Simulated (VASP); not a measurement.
# Os: single point with PBEsol

The system is Os.

```xyz
1
Lattice="0.0000 1.9450 1.9839 1.9450 0.0000 1.9839 1.9450 1.9450 0.0000" Properties=species:S:1:pos:R:3 pbc="T T T"
Os    0.0000    0.0000    0.0000
```

This cell differs from its parent crystal: zz strain of +2 %.

```json
{
 "Program": "VASP 6.6.1",
 "Task": "single point",
 "Functional": "PBEsol",
 "Potentials or basis": "VASP PAW PBE potentials, release 64 (Os)",
 "Cutoff": "600 eV",
 "k mesh": "14 × 14 × 14",
 "Occupations": "fermi-dirac, width 0.05 eV",
 "Spin": "no spin polarisation",
 "Dipole correction": "no",
 "Further INCAR settings": "ALGO = Normal; EDIFF = 1e-06; NBANDS = 10"
}
```

```yaml
Pressure: -26.0 GPa
Band_gap_on_the_k_mesh: zero (bands 4 and 5 overlap by 3.53 eV)
```

Stress tensor (GPa, compression positive):
```
-24.33   0.00   0.00
  0.00 -24.33   0.00
  0.00   0.00 -29.46
```

Levels at points of the mesh, in eV from the Fermi level:
```csv
k point,band 1,band 2,band 3,band 4,band 5,band 6,band 7,band 8,band 9
"(0.00, 0.00, 0.00)",-10.21,-2.85,-2.59,-2.59,-0.11,0.23,14.35,19.32,19.93
"(0.50, 0.00, 0.00)",-7.07,-2.95,-2.68,-0.18,2.16,2.31,8.15,13.84,19.54
"(0.50, 0.50, 0.00)",-6.90,-6.19,1.96,2.21,2.83,2.83,10.83,12.07,12.07
"(0.50, 0.00, 0.50)",-6.87,-6.21,2.18,2.37,2.71,2.98,11.34,11.62,11.84
```

Wall time 48 s on 1 thread of Intel Xeon 8481C, with other jobs on the host, peak memory 0.18 GiB.

Caveat: the cell differs from its parent crystal (zz strain of +2 %); the stress differs along the axes, from -29 to -24 GPa; the PAW data sets were made with another functional, which shifts forces and pressure a little; spin-orbit coupling is left out, which moves the levels of the heavy elements.
